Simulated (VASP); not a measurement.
# Si3As (Fm-3m) in VASP: further runs

Si3As is run at these levels: PBE; tasks: single point.

Program: VASP 6.6.1. These are calculated values, not measurements. Logs are shortened: lines on timing, memory, paths and dates and some standing lists are left out, and cuts for length are marked.

## 1. The cell of the first run

It takes space group Fm-3m (No. 225, cubic). Conventional cell: a = 6.333 Å, b = 6.333 Å, c = 6.333 Å, α = 90.00°, β = 90.00°, γ = 90.00°. Si (site symmetry m-3m) has 8 Si at 2.74 Å and 6 As at 3.17 Å within 3.6 Å. Within 3.6 Å of Si (site symmetry -43m) lie 10 Si at 2.74 to 3.17 Å and 4 As at 2.74 Å. Within 3.6 Å of As (site symmetry m-3m) lie 14 Si at 2.74 to 3.17 Å.

## 2. Single point, PBE

The input, INCAR:

```
PREC     = Accurate       # precision mode
ENCUT    = 500            # plane-wave cutoff, eV
EDIFF    = 1E-6           # SCF threshold, eV
ISMEAR   = 0              # smearing method
SIGMA    = 0.1            # smearing width, eV
LREAL    = F              # projectors in reciprocal space
LASPH    = T              # aspherical terms in the spheres
NELM     = 120            # most SCF steps
ALGO     = Normal         # electronic algorithm
ISIF     = 2              # what is computed and relaxed
LWAVE    = F              # write WAVECAR
LCHARG   = T              # write CHGCAR
GGA      = PE             # functional
LELF     = T              # ELF
LVHAR    = T            
NBANDS   = 16             # bands
GGA_COMPAT= F
```

The input, KPOINTS:

```
regular mesh
0
Gamma
  12 12 12
```

The input, POSCAR:

```
Si3As
1.0
    0.0000000000      3.1663261405      3.1663261405
    3.1663261405      0.0000000000      3.1663261405
    3.1663261405      3.1663261405      0.0000000000
Si As
3 1
Direct
    0.5000000000      0.5000000000      0.5000000000
    0.2500000000      0.2500000000      0.2500000000
    0.7500000000      0.7500000000      0.7500000000
    0.0000000000      0.0000000000      0.0000000000
```

Potentials or basis: VASP PAW PBE potentials, release 64 (Si, As).

Launch:

```bash
> cat potpaw_PBE.64/Si/POTCAR potpaw_PBE.64/As/POTCAR > POTCAR
> mpirun -np 1 vasp_std > vasp.out
```

OUTCAR:

```text
PREC = Accurate
   ENCUT = 500
   EDIFF = 1E-6
   ISMEAR = 0
   LREAL = F
   LASPH = T
   NELM = 120
   ISIF = 2
   GGA = PE

 ion  position               nearest neighbor table
   1  0.500  0.500  0.500-   2 2.74   2 2.74   2 2.74   2 2.74   3 2.74   3 2.74   3 2.74   3 2.74

   2  0.250  0.250  0.250-   4 2.74   4 2.74   4 2.74   1 2.74   4 2.74   1 2.74   1 2.74   1 2.74

   3  0.750  0.750  0.750-   1 2.74   1 2.74   1 2.74   1 2.74   4 2.74   4 2.74   4 2.74   4 2.74

   4  0.000  0.000  0.000-   3 2.74   3 2.74   3 2.74   2 2.74   3 2.74   2 2.74   2 2.74   2 2.74

  LATTYP: Found a face centered cubic cell.
 ALAT       =     6.3326522810

  Lattice vectors:

 A1 = (   0.0000000000,   3.1663261405,   3.1663261405)
 A2 = (   3.1663261405,   0.0000000000,   3.1663261405)
 A3 = (   3.1663261405,   3.1663261405,   0.0000000000)

Analysis of symmetry for initial positions (statically):
=====================================================================
 Subroutine PRICEL returns:
 Original cell was already a primitive cell.

 Routine SETGRP: Setting up the symmetry group for a
 face centered cubic supercell.

 Subroutine GETGRP returns: Found 48 space group operations
 (whereof 48 operations were pure point group operations)
 out of a pool of 48 trial point group operations.

The static configuration has the point symmetry O_h .

Analysis of symmetry for dynamics (positions and initial velocities):
=====================================================================
 Subroutine PRICEL returns:
 Original cell was already a primitive cell.

 Routine SETGRP: Setting up the symmetry group for a
 face centered cubic supercell.

 Subroutine GETGRP returns: Found 48 space group operations
 (whereof 48 operations were pure point group operations)
 out of a pool of 48 trial point group operations.

The dynamic configuration has the point symmetry O_h .

 Subroutine INISYM returns: Found 48 space group operations
 (whereof 48 operations are pure point group operations),
 and found     1 'primitive' translations

----------------------------------------------------------------------------------------

                                     Primitive cell

  volume of cell :      63.4888

[... 86 lines left out ...]
   ISPIN  =      1    spin polarized calculation?
   LNONCOLLINEAR =      F non collinear calculations
   LSORBIT =      F    spin-orbit coupling
   LASPH  =      T    aspherical Exc in radial PAW
   ENCUT  =  500.0 eV  36.75 Ry    6.06 a.u.   8.16  8.16  8.16*2*pi/ulx,y,z
   NELM   =    120;   NELMIN=  2; NELMDL= -5     # of ELM steps
   EDIFF  = 0.1E-05   stopping-criterion for ELM
   LREAL  =      F    real-space projection
   EDIFFG = 0.1E-04   stopping-criterion for IOM
   NSW    =      0    number of steps for IOM
   IBRION =     -1    ionic relax: 0-MD 1-quasi-New 2-CG
   NFREE  =      0    steps in history (QN), initial steepest desc. (CG)
   ISIF   =      2    stress and relaxation
   ISYM   =      2    0-nonsym 1-usesym 2-fastsym
   POTIM  = 0.5000    time-step for ionic-motion
   TEBEG  =    0.0;   TEEND  =   0.0 temperature during run
   PSTRESS=    0.0 pullay stress
   NELECT =      17.0000    total number of electrons
   NUPDOWN=      -1.0000    fix difference up-down
   EMIN   =  10.00;   EMAX   =-10.00  energy-range for DOS
   EFERMI =   0.00;   METHOD = LEGACY
   ISMEAR =     0;   SIGMA  =   0.10  broadening in eV -4-tet -1-fermi 0-gaus
   EFERMI_NEDOS =   21; number of points for ismear=-14 and -15
   IALGO  =     38    algorithm
   IMIX   =      4    mixing-type and parameters
     AMIX     =   0.40;   BMIX     =  1.00
     AMIX_MAG =   1.60;   BMIX_MAG =  1.00
  volume/ion in A,a.u.               =      15.87       107.11
  Fermi-wavevector in a.u.,A,eV,Ry     =   1.055177  1.993996 15.148719  1.113399
  Thomas-Fermi vector in A             =   2.190366
   LORBIT       =      0    0 simple, 1 ext, 2 COOP (PROOUT), +10 PAW based schemes
   GGA     = PE    functional components
   LHFCALC =     F    Hartree Fock is set to
   AEXX    =    0.0000 exact exchange contribution
   IVDW    =     0    specifies the selected vdW correction
   LEPSILON=     F    determine dielectric tensor
   LRPA    =     F    only Hartree local field effects (RPA)
 non-spin polarized calculation
 Gauss-broadening in eV      SIGMA  =   0.10
  energy-cutoff  :      500.00
  volume of cell :       63.49
 maximum number of plane-waves:      1639
 NGX is ok and might be reduce to    36
   NGX = 17   NGY = 17   NGZ = 17

 number of electron      17.0000000 magnetization

 Free energy of the ion-electron system (eV)
  ---------------------------------------------------
  ext. energy  EPLUGINS =         0.00000000
  ---------------------------------------------------
  free energy    TOTEN  =       -18.69428550 eV

  energy without entropy =      -18.67993824  energy(sigma->0) =      -18.68711187

 E-fermi :   8.9047     XC(G=0): -11.0191

 val. band max:        8.8901946143   @ k =   0.4167   0.3333   0.0000
 cond. band min:       8.9051657638   @ k =  -0.3333   0.2500   0.0833
 fundamental gap:      0.0149711495
 Fermi energy:         8.9046748928

 k-point     1 :       0.0000    0.0000    0.0000
  band No.  band energies     occupation
      1      -5.8159      2.00000
      2       2.1796      2.00000
      3       4.8571      2.00000
      4       5.3737      2.00000
      5       5.3737      2.00000
      6       5.3737      2.00000
[... 433 lines left out ...]
      3       1.1258      2.00000
      4       2.9100      2.00000
      5       3.6689      2.00000
      6       5.6590      2.00000
[... 8 lines left out ...]
     15      14.6759      0.00000
     16      15.7617      0.00000

 [... further k-points ...]
[... 5 lines left out ...]
  --------------------------------------------------------------------------------------
  -------------------------------------------------------------------------------------
  Total        0.0259347      0.0259347      0.0259347     -0.0000000     -0.0000000      0.0000000
  in kB        0.6544770      0.6544770      0.6544770     -0.0000000     -0.0000000      0.0000000
  external PRESSURE =       0.6544770 kB  Pullay stress =       0.0000000 kB

 VOLUME and BASIS-vectors are now :
 -----------------------------------------------------------------------------
  energy-cutoff  :      500.00
  volume of cell :       63.49
      direct lattice vectors                 reciprocal lattice vectors
     0.000000000  3.166326140  3.166326140    -0.157911718  0.157911718  0.157911718
     3.166326140  0.000000000  3.166326140     0.157911718 -0.157911718  0.157911718
     3.166326140  3.166326140  0.000000000     0.157911718  0.157911718 -0.157911718

 POSITION                                       TOTAL-FORCE (eV/Angst)
 -----------------------------------------------------------------------------------
      3.16633      3.16633      3.16633        -0.000000     -0.000000     -0.000000
      1.58316      1.58316      1.58316        -0.000000      0.000000     -0.000000
      4.74949      4.74949      4.74949         0.000000     -0.000000      0.000000
      0.00000      0.00000      0.00000        -0.000000     -0.000000      0.000000
 -----------------------------------------------------------------------------------
    total drift:                                0.000000      0.000000      0.000000

  FREE ENERGIE OF THE ION-ELECTRON SYSTEM (eV)
  ---------------------------------------------------
  free  energy   TOTEN  =       -18.6942854973 eV

  energy  without entropy=      -18.6799382376  energy(sigma->0) =      -18.68711187
```

OSZICAR:

```text
N       E                     dE             d eps       ncg     rms          rms(c)
DAV:   1     0.248865884083E+02    0.24887E+02   -0.63659E+03  2304   0.852E+02
DAV:   2    -0.174069899135E+02   -0.42294E+02   -0.39124E+02  3168   0.126E+02
DAV:   3    -0.187564433008E+02   -0.13495E+01   -0.13401E+01  2912   0.198E+01
DAV:   4    -0.187632274936E+02   -0.67842E-02   -0.67822E-02  2880   0.183E+00
DAV:   5    -0.187632741703E+02   -0.46677E-04   -0.46674E-04  2920   0.130E-01    0.459E+00
DAV:   6    -0.187110095047E+02    0.52265E-01   -0.45004E-02  2784   0.114E+00    0.263E+00
DAV:   7    -0.186952589383E+02    0.15751E-01   -0.38548E-02  2744   0.953E-01    0.354E-01
DAV:   8    -0.186942832537E+02    0.97568E-03   -0.22897E-03  2816   0.296E-01    0.118E-01
DAV:   9    -0.186942866369E+02   -0.33832E-05   -0.37254E-04  2784   0.113E-01    0.941E-02
DAV:  10    -0.186942854532E+02    0.11837E-05   -0.12373E-05  2920   0.215E-02    0.382E-02
DAV:  11    -0.186942854973E+02   -0.44109E-07   -0.32775E-06  2784   0.100E-02
   1 F= -.18694285E+02 E0= -.18687112E+02  d E =-.143473E-01
```

It took 53 s on 1 thread of Intel Xeon 8481C, shared host; peak memory 0.24 GiB.

Results:

```
Free energy            : -18.6943 eV
Pressure               : 0.1 GPa
Band gap on the k mesh : zero (an odd number of electrons rules out a gap without spin polarisation)
```

Caveat: an odd number of electrons without spin polarisation forces a metal; a magnetic or distorted state may lie lower.

## 3. Single point, PBE

This run uses another cell than the first one, of 16.10 Å³/atom.

The input, INCAR:

```
PREC = Accurate ; ENCUT = 500
EDIFF = 1E-6 ; ISMEAR = 0
SIGMA = 0.1 ; LREAL = False
LASPH = True ; NELM = 120
ALGO = Normal ; ISIF = 2
LWAVE = False ; LCHARG = True
GGA = PE ; LELF = True
LVHAR = True ; NBANDS = 16
GGA_COMPAT = False
```

The input, KPOINTS:

```
Automatic mesh
0
Gamma
  6 6 6
```

The input, POSCAR:

```
Si3As
1.0
    0.0000000000      3.1815962742      3.1815962742
    3.1815962742      0.0000000000      3.1815962742
    3.1815962742      3.1815962742      0.0000000000
Si As
3 1
Direct
    0.5000000000      0.5000000000      0.5000000000
    0.2500000000      0.2500000000      0.2500000000
    0.7500000000      0.7500000000      0.7500000000
    0.0000000000      0.0000000000      0.0000000000
```

Potentials or basis: VASP PAW PBE potentials, release 64 (Si, As).

Launch:

```bash
> cat potpaw_PBE.64/Si/POTCAR potpaw_PBE.64/As/POTCAR > POTCAR
> mpirun -np 1 vasp_std > vasp.out
```

Wall time 16 s (1 thread of Intel Xeon 8481C, shared host); peak memory 0.2 GiB.

The run converged. Its results:

```
Free energy            : -18.7873 eV
Pressure               : 0.0 GPa
Band gap on the k mesh : zero (an odd number of electrons rules out a gap without spin polarisation)
```

Levels at points of the mesh, in eV from the Fermi level:
```
           k point  band 6  band 7  band 8  band 9  band 10  band 11  band 12  band 13
(0.00, 0.00, 0.00)   -3.46   -2.58   -2.58   -2.58    -0.95    -0.95    -0.95    -0.73
(0.50, 0.00, 0.00)   -4.34   -3.47   -3.47    1.20     1.45     2.63     2.63     3.40
(0.50, 0.50, 0.00)   -6.50    1.75    1.75    2.70     2.70     2.80     2.89     4.42
```

Caveat: an odd number of electrons without spin polarisation forces a metal; a magnetic or distorted state may lie lower.

The gap in the log of VASP goes by the Fermi energy; the results here count the filled bands.